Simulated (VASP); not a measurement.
## Ca4As3: relaxation of cell and atoms with PBE

Crystal: Ca4As3.

```
Ca As
1.0
     6.28882    0.00000    0.00000
    -3.14441    5.44628    0.00000
     0.00000    0.00000    7.52558
Ca As
4 3
Cartesian
  0.0000 3.6309 5.7098
  0.0000 3.6309 1.8158
  3.1444 1.8154 1.8158
  3.1444 1.8154 5.7098
  4.6299 0.0000 0.0000
  -2.3150 4.0096 0.0000
  0.8294 1.4366 0.0000
```

The cell was generated, and may not be a known phase.

```json
{
 "Program": "VASP 6.6.1",
 "Task": "relaxation of cell and atoms",
 "Functional": "PBE",
 "Potentials or basis": "VASP PAW PBE potentials, release 64 (Ca_sv, As)",
 "Cutoff": "600 eV",
 "k mesh": "6 × 6 × 6",
 "Occupations": "gaussian, width 0.1 eV",
 "Spin": "no spin polarisation",
 "Dipole correction": "no",
 "Further INCAR settings": "ALGO = Normal; EDIFF = 1e-06; IBRION = 2; EDIFFG = -0.01; NSW = 100; ISIF = 3"
}
```

| Property | Result |
| --- | --- |
| Relaxed volume | 37.00 Å³/atom |
| Relaxed cell | a = 6.292 Å, b = 6.292 Å, c = 7.554 Å, α = 90.00°, β = 90.00°, γ = 120.00° |
| Space group after relaxing (to 0.1 Å) | P-62m (No. 189) |
| Energy gained by relaxing | 1.7 meV/atom |
| Ionic steps | 6 |
| Pressure after relaxing | 0.0 GPa |
| Largest force after relaxing | 0.009 eV/Å |
| Band gap on the k mesh | zero (an odd number of electrons rules out a gap without spin polarisation) |

Forces in eV/Å, atoms in the order of the input:
```
Ca   0.000  0.000 -0.009
Ca   0.000  0.000  0.009
Ca   0.000  0.000  0.009
Ca   0.000  0.000 -0.009
As   0.004  0.000  0.000
As  -0.002  0.003  0.000
As  -0.002 -0.003  0.000
```

Step by step:
```csv
step,energy change (eV),largest force (eV/Å),pressure (GPa),volume (Å³)
1,0.0000,0.2003,0.19,257.76
2,-0.0061,0.1421,-0.01,259.36
3,-0.0083,0.0816,-0.21,261.03
4,-0.0112,0.0290,-0.07,259.66
5,-0.0115,0.0112,0.00,259.08
6,-0.0117,0.0090,0.00,258.99
```

Final structure:
```cif
data_structure
_symmetry_space_group_name_H-M 'P 1'
_symmetry_Int_Tables_number 1
_cell_length_a 6.2918
_cell_length_b 6.2918
_cell_length_c 7.5543
_cell_angle_alpha 90.000
_cell_angle_beta 90.000
_cell_angle_gamma 120.000
_cell_volume 258.99
loop_
_atom_site_label
_atom_site_type_symbol
_atom_site_fract_x
_atom_site_fract_y
_atom_site_fract_z
_atom_site_occupancy
Ca1 Ca 0.33333 0.66667 0.75883 1
Ca2 Ca 0.33333 0.66667 0.24117 1
Ca3 Ca 0.66667 0.33333 0.24117 1
Ca4 Ca 0.66667 0.33333 0.75883 1
As1 As 0.74167 0.00000 0.00000 1
As2 As 0.00000 0.74167 0.00000 1
As3 As 0.25833 0.25833 0.00000 1
```

Levels at points of the mesh, in eV from the Fermi level:
| k point | band 23 | band 24 | band 25 | band 26 | band 27 | band 28 | band 29 | band 30 | band 31 | band 32 |
| --- | --- | --- | --- | --- | --- | --- | --- | --- | --- | --- |
| (0.00, 0.00, 0.00) | -3.26 | -1.59 | -1.52 | -1.31 | -1.31 | 0.87 | 0.87 | 1.21 | 1.52 | 1.52 |
| (0.50, 0.00, 0.00) | -2.32 | -2.07 | -1.41 | -1.24 | -0.40 | -0.05 | 0.19 | 0.21 | 0.84 | 1.33 |
| (0.00, 0.00, 0.50) | -3.25 | -1.39 | -1.36 | -1.36 | -0.71 | 0.49 | 1.11 | 1.11 | 1.22 | 1.22 |
| (0.50, 0.00, 0.50) | -2.43 | -2.27 | -1.50 | -0.57 | -0.14 | -0.04 | 0.14 | 0.23 | 0.85 | 1.25 |

It took 12 min on 1 thread of Intel(R) Xeon(R) 6975P-C (Granite Rapids), on a shared host, peak memory 0.58 GiB.

Caveat: an odd number of electrons without spin polarisation forces a metal; a magnetic or distorted state may lie lower.
